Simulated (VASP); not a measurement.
Here is a VASP 6.6.1 calculation.

File INCAR:

```
SYSTEM = C41O
  PREC = Accurate
  ENCUT = 520
  EDIFF = 1E-6
  ISMEAR = 0
  SIGMA = 0.05
  LREAL = Auto
  LASPH = .TRUE.
  NELM = 60
  ALGO = Normal
  ISIF = 2
  LWAVE = .FALSE.
  LCHARG = .TRUE.
  LDIPOL = .TRUE.
  IDIPOL = 3
  DIPOL = 0.5 0.5 0.285
  GGA = PE
  IVDW = 12
  LELF = .TRUE.
  LVHAR = .TRUE.
  LVACPOTAV = .TRUE.
  NBANDS = 112
  LUSENCCL = .FALSE.
```

Contents of KPOINTS:

```
regular mesh
0
G
  4 4 1
  0 0 0
```

Contents of POSCAR:

```
C41O
1.0
    7.2946484380      0.0000000000      0.0000000000
   -3.3317658956      7.8620301879      0.0000000000
    0.0000000000      0.0000000000     23.5809581711
C O
41 1
Direct
    0.2500899670      0.1666966556      0.1696283913
    0.2500899670      0.6666966556      0.1696283913
    0.7500899670      0.1666966556      0.1696283913
    0.7500899670      0.6666966556      0.1696283913
    0.2499100331      0.3333033444      0.1696283913
    0.2499100331      0.8333033444      0.1696283913
    0.7499100330      0.3333033444      0.1696283913
    0.7499100331      0.8333033444      0.1696283913
    0.2500899670      0.4166966557      0.2218942371
    0.2500899670      0.9166966557      0.2218942371
    0.7500899670      0.4166966557      0.2218942371
    0.7500899670      0.9166966557      0.2218942371
    0.2499100331      0.0833033444      0.2218942371
    0.2499100331      0.5833033444      0.2218942371
    0.7499100331      0.0833033444      0.2218942371
    0.7499100331      0.5833033444      0.2218942371
    0.2500106166      0.1676584830      0.2741412246
    0.2500106166      0.6676584830      0.2741412246
    0.7500106166      0.1676584830      0.2741412246
    0.7500106166      0.6676584830      0.2741412246
    0.2499893834      0.3323415170      0.2741412246
    0.2499893834      0.8323415170      0.2741412246
    0.7499893834      0.3323415170      0.2741412246
    0.7499893834      0.8323415170      0.2741412246
    0.2500643137      0.4183240206      0.3266192408
    0.2500643137      0.9183240206      0.3266192408
    0.7500643137      0.4183240206      0.3266192408
    0.7500643137      0.9183240206      0.3266192408
    0.2499356863      0.0816759794      0.3266192408
    0.2499356863      0.5816759794      0.3266192408
    0.7499356863      0.0816759794      0.3266192408
    0.7499356863      0.5816759794      0.3266192408
    0.2498811848      0.1772167637      0.3744953071
    0.2498811848      0.6772167637      0.3744953071
    0.7498811848      0.1772167637      0.3744953071
    0.7498811848      0.6772167637      0.3744953071
    0.2501188152      0.3227832363      0.3744953071
    0.2501188152      0.8227832363      0.3744953071
    0.7501188152      0.3227832363      0.3744953071
    0.7501188152      0.8227832363      0.3744953071
    0.4998811848      0.1772167637      0.5504847630
    0.4998811848      0.1772167637      0.5017166005
```

Potentials or basis: VASP PAW PBE potentials, release 64 (C, O).

Launch:

```bash
$ cat potpaw_PBE.64/C/POTCAR potpaw_PBE.64/O/POTCAR > POTCAR
$ mpirun -np 1 vasp_std > vasp.out
```

(1) What does it give for the dispersion energy per atom?

(2) Predict the largest force.

(3) Predict the band gap on the k mesh.

Answers

(1) -0.113 eV.

(2) 6.693 eV/Å.

(3) 0.01 eV (least direct gap 0.03 eV).

Run time: the PBE+D3(BJ) single point behind this (42 atoms in its input) needed 3.7 min of wall time on one NVIDIA H100 GPU, with one MPI rank of AMD EPYC 7R13 (Zen 3). The host and GPU were shared with other jobs.
